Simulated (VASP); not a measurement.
# TiS2 in VASP: single point with LDA

Aim: the single point of TiS2 with LDA.

All numbers are computed with VASP 6.6.1; they aren't measurements. Logs are shortened: lines on timing, memory, paths and dates and some standing lists are left out, and cuts for length are marked.

## 1. The cell of the first run

The cell holds a sheet with vacuum, 3 atoms: a = 3.426 Å, b = 3.426 Å, c = 18.803 Å, α = 90.00°, β = 90.00°, γ = 120.00°.

## 2. Single point, LDA (last atom moved by 0.05 Å along z)

INCAR

```
SYSTEM = TiS2
GGA = CA
LDIPOL = .TRUE.
IDIPOL = 3
DIPOL = 0.5 0.5 0.499
ISMEAR = 0
SIGMA = 0.03
LWAVE = .FALSE.
LCHARG = .FALSE.
ISIF = 0
PREC = Accurate
LASPH = .TRUE.
LREAL = .FALSE.
ALGO = Normal
EDIFF = 1E-6
NELM = 120
GGA_COMPAT = .FALSE.
ENCUT = 620
EFERMI = MIDGAP
NELMDL = -8
NBANDS = 23
```

KPOINTS

```
Automatic mesh
0
Gamma
  15 15 1
  0 0 0
```

POSCAR

```
TiS2
1.0
    3.4257416928      0.0000000000      0.0000000000
   -1.7128708464     -2.9667793328      0.0000000000
    0.0000000000      0.0000000000    -18.8031642776
Ti S
1 2
Direct
    0.0000000000      0.0000000000      0.4999076600
    0.3333333300      0.6666666700      0.4254603000
    0.6666666700      0.3333333300      0.5718805700
```

Potentials or basis: VASP PAW LDA potentials, release 64 (Ti_sv, S).

On the command line:

```
> cat potpaw_LDA.64/Ti_sv/POTCAR potpaw_LDA.64/S/POTCAR > POTCAR
> mpirun -np 1 vasp_std > vasp.out
```

OUTCAR:

```text
SYSTEM = TiS2
   GGA = CA
   ISMEAR = 0
   ISIF = 0
   PREC = Accurate
   LASPH = .TRUE.
   LREAL = .FALSE.
   EDIFF = 1E-6
   NELM = 120
   ENCUT = 620
   EFERMI = MIDGAP
   NELMDL = -8

 ion  position               nearest neighbor table
   1  0.000  0.000  0.500-   3 2.40   3 2.40   3 2.40   2 2.42   2 2.42   2 2.42
   2  0.333  0.667  0.425-   1 2.42   1 2.42   1 2.42
   3  0.667  0.333  0.572-   1 2.40   1 2.40   1 2.40

  LATTYP: Found a hexagonal cell.
 ALAT       =     3.4257416928
 C/A-ratio  =     5.4887863604

  Lattice vectors:

 A1 = (   3.4257416928,   0.0000000000,   0.0000000000)
 A2 = (  -1.7128708464,  -2.9667793328,   0.0000000000)
 A3 = (   0.0000000000,   0.0000000000, -18.8031642776)

Analysis of symmetry for initial positions (statically):
=====================================================================
 Subroutine PRICEL returns:
 Original cell was already a primitive cell.

 Routine SETGRP: Setting up the symmetry group for a
 hexagonal supercell.

 Subroutine GETGRP returns: Found  6 space group operations
 (whereof  6 operations were pure point group operations)
 out of a pool of 24 trial point group operations.

The static configuration has the point symmetry C_3v.

Analysis of symmetry for dynamics (positions and initial velocities):
=====================================================================
 Subroutine PRICEL returns:
 Original cell was already a primitive cell.

 Routine SETGRP: Setting up the symmetry group for a
 hexagonal supercell.

 Subroutine GETGRP returns: Found  6 space group operations
 (whereof  6 operations were pure point group operations)
 out of a pool of 24 trial point group operations.

The dynamic configuration has the point symmetry C_3v.

 Subroutine INISYM returns: Found  6 space group operations
 (whereof  6 operations are pure point group operations),
 and found     1 'primitive' translations

----------------------------------------------------------------------------------------

                                     Primitive cell

  volume of cell :     191.1044

  direct lattice vectors                    reciprocal lattice vectors
     3.425741693  0.000000000  0.000000000     0.291907590 -0.168532925  0.000000000
    -1.712870846 -2.966779333  0.000000000     0.000000000 -0.337065851  0.000000000
     0.000000000  0.000000000-18.803164278     0.000000000  0.000000000 -0.053182538

  length of vectors
     3.425741693  3.425741693 18.803164278     0.337065851  0.337065851  0.053182538

  position of ions in fractional coordinates (direct lattice)
     0.000000000  0.000000000  0.499907660
     0.333333330  0.666666670  0.425460300
     0.666666670  0.333333330  0.571880570

  ion indices of the primitive-cell ions
   primitive index   ion index
                 1           1
                 2           2
                 3           3

----------------------------------------------------------------------------------------

 KPOINTS: Automatic mesh

Automatic generation of k-mesh.
 Grid dimensions read from file:
 generate k-points for:   15   15    1

 Generating k-lattice:

  Cartesian coordinates                     Fractional coordinates (reciprocal lattice)
     0.019460506 -0.011235528  0.000000000     0.066666667 -0.000000000  0.000000000
     0.000000000 -0.022471057  0.000000000     0.000000000  0.066666667  0.000000000
     0.000000000  0.000000000 -0.053182538     0.000000000  0.000000000  1.000000000

  Length of vectors
     0.022471057  0.022471057  0.053182538

  Shift w.r.t. Gamma in fractional coordinates (k-lattice)
     0.000000000  0.000000000  0.000000000

 Subroutine IBZKPT returns following result:
 ===========================================

 Found     27 irreducible k-points:

 Following reciprocal coordinates:
            Coordinates               Weight
  0.000000  0.000000  0.000000      1.000000
  0.066667 -0.000000  0.000000      6.000000
  0.133333  0.000000  0.000000      6.000000
  0.200000 -0.000000  0.000000      6.000000
  0.266667  0.000000  0.000000      6.000000
  0.333333  0.000000  0.000000      6.000000
[... 16 lines left out ...]
  0.333333  0.200000  0.000000     12.000000
  0.400000  0.200000  0.000000      6.000000
 [... further k-points ...]
   k-points           NKPTS =     27   k-points in BZ     NKDIM =     27   number of bands    NBANDS=     23
   number of dos      NEDOS =    301   number of ions     NIONS =      3
   total plane-waves  NPLWV = 125440
   dimension x,y,z NGX =    28 NGY =   28 NGZ =  160
   dimension x,y,z NGXF=    56 NGYF=   56 NGZF=  320
   ions per type =               1   2
   NGX,Y,Z   is equivalent  to a cutoff of  13.59, 13.59, 14.15 a.u.
   NGXF,Y,Z  is equivalent  to a cutoff of  27.18, 27.18, 28.29 a.u.
 SYSTEM =  TiS2
   PREC   = accura    normal or accurate (medium, high low for compatibility)
   ISTART =      0    job   : 0-new  1-cont  2-samecut
   ICHARG =      2    charge: 1-file 2-atom 10-const
   ISPIN  =      1    spin polarized calculation?
   LNONCOLLINEAR =      F non collinear calculations
   LSORBIT =      F    spin-orbit coupling
   LASPH  =      T    aspherical Exc in radial PAW
   ENCUT  =  620.0 eV  45.57 Ry    6.75 a.u.   6.96  6.96 38.18*2*pi/ulx,y,z
   NELM   =    120;   NELMIN=  2; NELMDL= -8     # of ELM steps
   EDIFF  = 0.1E-05   stopping-criterion for ELM
   LREAL  =      F    real-space projection
   EDIFFG = 0.1E-04   stopping-criterion for IOM
   NSW    =      0    number of steps for IOM
   IBRION =     -1    ionic relax: 0-MD 1-quasi-New 2-CG
   NFREE  =      0    steps in history (QN), initial steepest desc. (CG)
   ISIF   =      0    stress and relaxation
   ISYM   =      2    0-nonsym 1-usesym 2-fastsym
   POTIM  = 0.5000    time-step for ionic-motion
   TEBEG  =    0.0;   TEEND  =   0.0 temperature during run

   SCALEE = 1.0000    scale energy and forces
   PSTRESS=    0.0 pullay stress
   NELECT =      24.0000    total number of electrons
   NUPDOWN=      -1.0000    fix difference up-down
   EMIN   =  10.00;   EMAX   =-10.00  energy-range for DOS
   EFERMI =   0.00;   METHOD = MIDGAP
   ISMEAR =     0;   SIGMA  =   0.03  broadening in eV -4-tet -1-fermi 0-gaus
   EFERMI_NEDOS =   21; number of points for ismear=-14 and -15
   IALGO  =     38    algorithm
   IMIX   =      4    mixing-type and parameters
     AMIX     =   0.40;   BMIX     =  1.00
     AMIX_MAG =   1.60;   BMIX_MAG =  1.00
  volume/ion in A,a.u.               =      63.70       429.88
  Fermi-wavevector in a.u.,A,eV,Ry     =   0.819826  1.549246  9.144673  0.672115
  Thomas-Fermi vector in A             =   1.930700
   LORBIT       =      0    0 simple, 1 ext, 2 COOP (PROOUT), +10 PAW based schemes
   GGA     = CA    functional components
   LHFCALC =     F    Hartree Fock is set to
   AEXX    =    0.0000 exact exchange contribution
   IVDW    =     0    specifies the selected vdW correction
   LEPSILON=     F    determine dielectric tensor
   LRPA    =     F    only Hartree local field effects (RPA)

   CSHIFT  =0.1000    complex shift for real part using Kramers Kronig

   OMEGAMAX=  -1.0    maximum frequency
 non-spin polarized calculation
 Gauss-broadening in eV      SIGMA  =   0.03
  energy-cutoff  :      620.00
  volume of cell :      191.10
 maximum number of plane-waves:      6725
 NGX is ok and might be reduce to    28

 number of electron      23.9999999 magnetization

 DIPCOR: dipole corrections for dipol
 direction  3 min pos   320,
 dipolmoment           0.000000      0.000000      0.007367 electrons x Angstroem
 Tr[quadrupol]       -27.014707

 energy correction for charged system         0.000000 eV

 dipol+quadrupol energy correction           -0.000026 eV

 added-field ion interaction          0.007600 eV  (added to PSCEN)

 Free energy of the ion-electron system (eV)
  ---------------------------------------------------
  ext. energy  EPLUGINS =         0.00000000
  ---------------------------------------------------
  free energy    TOTEN  =       -21.78129005 eV

  energy without entropy =      -21.78123828  energy(sigma->0) =      -21.78126417

 E-fermi :  -2.5719     XC(G=0):  -3.6506

 val. band max:       -2.6126218160   @ k =   0.0000   0.0000   0.0000
 cond. band min:      -2.5218577478   @ k =   0.4667  -0.0000   0.0000
 fundamental gap:      0.0907640682
 Fermi energy:        -2.5719060751

 k-point     1 :       0.0000    0.0000    0.0000
  band No.  band energies     occupation
      1     -59.5850      2.00000
      2     -36.2176      2.00000
      3     -36.1570      2.00000
      4     -36.1570      2.00000
      5     -16.1304      2.00000
      6     -14.7750      2.00000
[... 15 lines left out ...]
     22       5.0655      0.00000
     23       5.2194      0.00000

 k-point     2 :       0.0667   -0.0000    0.0000
  band No.  band energies     occupation
      1     -59.5845      2.00000
      2     -36.2165      2.00000
      3     -36.1628      2.00000
      4     -36.1583      2.00000
      5     -16.0782      2.00000
      6     -14.7609      2.00000
[... 15 lines left out ...]
     22       5.1409      0.00000
     23       5.3693      0.00000

 k-point     3 :       0.1333    0.0000    0.0000
  band No.  band energies     occupation
      1     -59.5830      2.00000
      2     -36.2133      2.00000
      3     -36.1791      2.00000
      4     -36.1620      2.00000
      5     -15.9261      2.00000
      6     -14.7207      2.00000
[... 15 lines left out ...]
     22       5.3181      0.00000
     23       5.7807      0.00000

 k-point     4 :       0.2000   -0.0000    0.0000
  band No.  band energies     occupation
      1     -59.5808      2.00000
      2     -36.2090      2.00000
      3     -36.2027      2.00000
      4     -36.1674      2.00000
      5     -15.6889      2.00000
      6     -14.6607      2.00000
[... 15 lines left out ...]
     22       5.5063      0.00000
     23       6.2106      0.00000

 k-point     5 :       0.2667    0.0000    0.0000
  band No.  band energies     occupation
      1     -59.5782      2.00000
      2     -36.2307      2.00000
      3     -36.2030      2.00000
      4     -36.1736      2.00000
      5     -15.3934      2.00000
      6     -14.5900      2.00000
[... 434 lines left out ...]
 k-point    22 :       0.2667    0.2000    0.0000
  band No.  band energies     occupation
      1     -59.5734      2.00000
      2     -36.2629      2.00000
      3     -36.2050      2.00000
      4     -36.1927      2.00000
      5     -14.7553      2.00000
      6     -14.4448      2.00000
[... 15 lines left out ...]
     22       6.6347      0.00000
     23       6.7861      0.00000

 k-point    23 :       0.3333    0.2000    0.0000
  band No.  band energies     occupation
      1     -59.5721      2.00000
      2     -36.2706      2.00000
      3     -36.2130      2.00000
      4     -36.1904      2.00000
      5     -14.5837      2.00000
      6     -14.3908      2.00000
[... 15 lines left out ...]
     22       6.7849      0.00000
     23       6.9881      0.00000

 k-point    24 :       0.4000    0.2000    0.0000
  band No.  band energies     occupation
      1     -59.5717      2.00000
      2     -36.2732      2.00000
      3     -36.2160      2.00000
      4     -36.1895      2.00000
      5     -14.5292      2.00000
      6     -14.3618      2.00000
[... 15 lines left out ...]
     22       6.8168      0.00000
     23       7.3747      0.00000

 [... further k-points ...]

------------------------ aborting loop because EDIFF is reached ----------------------------------------

 vacuum level on the upper side and lower side of the slab       (xc-potential included)        -0.171        -0.047

 VOLUME and BASIS-vectors are now :
 -----------------------------------------------------------------------------
  energy-cutoff  :      620.00
  volume of cell :      191.10
      direct lattice vectors                 reciprocal lattice vectors
     3.425741693  0.000000000  0.000000000     0.291907590 -0.168532925  0.000000000
    -1.712870846 -2.966779333  0.000000000     0.000000000 -0.337065851  0.000000000
     0.000000000  0.000000000-18.803164278     0.000000000  0.000000000 -0.053182538

 POSITION                                       TOTAL-FORCE (eV/Angst)
 -----------------------------------------------------------------------------------
      0.00000      0.00000     -9.39985         0.000000     -0.000000      0.306553
     -0.00000     -1.97785     -8.00000        -0.000000      0.000000     -0.240273
      1.71287     -0.98893    -10.75316         0.000000     -0.000000     -0.066280
 -----------------------------------------------------------------------------------
    total drift:                                0.000000      0.000000     -0.000018

  FREE ENERGIE OF THE ION-ELECTRON SYSTEM (eV)
  ---------------------------------------------------
  free  energy   TOTEN  =       -21.7812900504 eV

  energy  without entropy=      -21.7812382806  energy(sigma->0) =      -21.78126417

 vacuum level on the upper side and lower side of the slab         3.234         3.360
```

Run time: 2.4 min. Hardware: 1 thread of AMD EPYC 9R45 (Zen 5), shared host; peak memory 0.32 GiB.

What came out:

```
Free energy            : -21.7813 eV
Largest force          : 0.307 eV/Å
Band gap on the k mesh : 0.09 eV (least direct gap 0.34 eV)
```

Forces in eV/Å, atoms in the order of the input:
```
Ti   0.000  0.000  0.307
S    0.000  0.000 -0.240
S    0.000  0.000 -0.066
```

Caveat: the cell differs from its parent crystal (last atom moved by 0.05 Å along z).
